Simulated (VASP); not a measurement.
Crystal: LiBr.

```xyz
2
Lattice="0.0000 2.7506 2.7506 2.7506 0.0000 2.7506 2.7506 2.7506 0.0000" Properties=species:S:1:pos:R:3 pbc="T T T"
Br    2.7506    2.7506    2.7506
Li    0.0000    0.0000    0.0000
```

Program: VASP 6.6.1. Alike in all runs: task single point; no spin polarisation; cell as given; cutoff (eV) 750.

**Question.** Order these runs on this cell by their pressure, lowest first.
A. level PBEsol; potentials or basis VASP PAW PBE potentials, release 64 (Br, Li_sv); k mesh 8 × 8 × 8; smearing fermi-dirac 0.05 eV
B. level PBE; potentials or basis VASP PAW PBE potentials, release 64 (Br, Li_sv); k mesh 4 × 4 × 4; smearing fermi-dirac 0.03 eV
C. level LDA; potentials or basis VASP PAW LDA potentials, release 64 (Br, Li_sv); k mesh 8 × 8 × 8; smearing fermi-dirac 0.05 eV

**Answer.** C (-2.8 GPa), A (-1.3 GPa), B (0.2 GPa).

Caveats: some runs use coarse meshes; the PAW data sets were made with another functional, which shifts forces and pressure a little (some runs).

Wall time of the runs with 2 atoms in the input: PBE single point, 18 s on one MPI rank of Intel Xeon 8259CL; PBEsol single point, 24 s on one MPI rank of AMD EPYC 7R43 (Zen 3); LDA single point, 28 s on one MPI rank of Intel Xeon 8259CL. This isn't a like-for-like benchmark. The hosts were shared with other jobs.
